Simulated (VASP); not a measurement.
Here is a VASP 6.6.1 calculation.

INCAR

```
SYSTEM = Al3Cu
PREC     = Accurate       ! precision mode
ENCUT    = 600            ! plane-wave cutoff, eV
EDIFF    = 1E-6           ! SCF threshold, eV
ISMEAR   = 0              ! smearing method
SIGMA    = 0.1            ! smearing width, eV
LREAL    = .FALSE.        ! projectors in reciprocal space
LASPH    = .TRUE.         ! aspherical terms in the spheres
NELM     = 120            ! most SCF steps
ALGO     = Normal         ! electronic algorithm
ISIF     = 2              ! what is computed and relaxed
LWAVE    = .FALSE.        ! write WAVECAR
LCHARG   = .FALSE.        ! write CHGCAR
GGA      = PS             ! functional
NBANDS   = 18             ! bands
GGA_COMPAT= .FALSE.
```

KPOINTS

```
Automatic mesh
0
G
  6 6 6
  0 0 0
```

File POSCAR:

```
Al3Cu
1.0
    3.9241510000      0.0000000000      0.0000000000
    0.0000000000      3.9241510000      0.0000000000
    0.0000000000      0.0000000000      3.9241510000
Al Cu
3 1
Direct
    0.0000000000      0.5000000000      0.5000000000
    0.5000000000      0.0000000000      0.5000000000
    0.5000000000      0.5000000000      0.0000000000
    0.0000000000      0.0000000000      0.0000000000
```

Potentials or basis: VASP PAW PBE potentials, release 64 (Al, Cu).

The run is started by

```bash
$ cat potpaw_PBE.64/Al/POTCAR potpaw_PBE.64/Cu/POTCAR > POTCAR
$ mpirun -np 1 vasp_std > vasp.out
```

Question: What does it give for the band gap on the k mesh?

Answer: Zero (bands 10 and 11 overlap by 4.13 eV).

Question: Predict the pressure.

Answer: -2.4 GPa.

Caveat: the PAW data sets were made with another functional, which shifts forces and pressure a little.

Timing: the PBEsol single point behind this (4 atoms in its input) took 15 s of wall time on one MPI rank of Intel Xeon 8481C. The host was shared with other jobs, which can slow a run.
